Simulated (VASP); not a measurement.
Write the native input for VASP 6.6.1 that does the following.

```yaml
Task: single point
Functional: PBE
Dispersion: D3(BJ)
Potentials_or_basis: VASP PAW PBE potentials, release 64 (C)
Cutoff: 600 eV
k_mesh: 24 × 24 × 4
Occupations: gaussian, width 0.1 eV
Spin: no spin polarisation
Dipole_correction: no
Further_INCAR_settings: ALGO = Normal; EDIFF = 1e-06; NBANDS = 16
```

The structure of C lies in POSCAR:

```
C
1.0
    2.4652678581      0.0000000000      0.0000000000
   -1.2326339290      2.1349845922      0.0000000000
    0.0000000000      0.0000000000     23.9222927761
C
4
Direct
    0.0000000000      0.0000000000      0.5711557781
    0.0000000000      0.0000000000      0.4288442219
    0.3333333333      0.6666666667      0.4288237727
    0.6666666667      0.3333333333      0.5711762273
```

These files were run (other wordings do the same):

INCAR

```
SYSTEM = C
PREC = Accurate
ENCUT = 600
EDIFF = 1E-6
ISMEAR = 0
SIGMA = 0.1
LREAL = .False.
LASPH = .True.
NELM = 120
ALGO = Normal
ISIF = 2
LWAVE = .False.
LCHARG = .True.
GGA = PE
IVDW = 12
LELF = .True.
LVHAR = .True.
NBANDS = 16
GGA_COMPAT = .False.
```

KPOINTS

```
regular mesh
0
Gamma
  24 24 4
  0 0 0
```

Potentials or basis: VASP PAW PBE potentials, release 64 (C).

The run is started by

```sh
$ cat potpaw_PBE.64/C/POTCAR > POTCAR
$ mpirun -np 1 vasp_std > vasp.out
```

It gave:

```yaml
Band_gap_on_the_k_mesh: zero (filled and empty bands touch)
Dispersion_energy_per_atom: -0.119 eV
```

Caveat: there is no dipole correction, which matters where the two faces differ.

Run time: 12 min on 1 thread of Oxide Virtual Turin-like Processor, with other jobs on the host, peak memory 0.54 GiB.
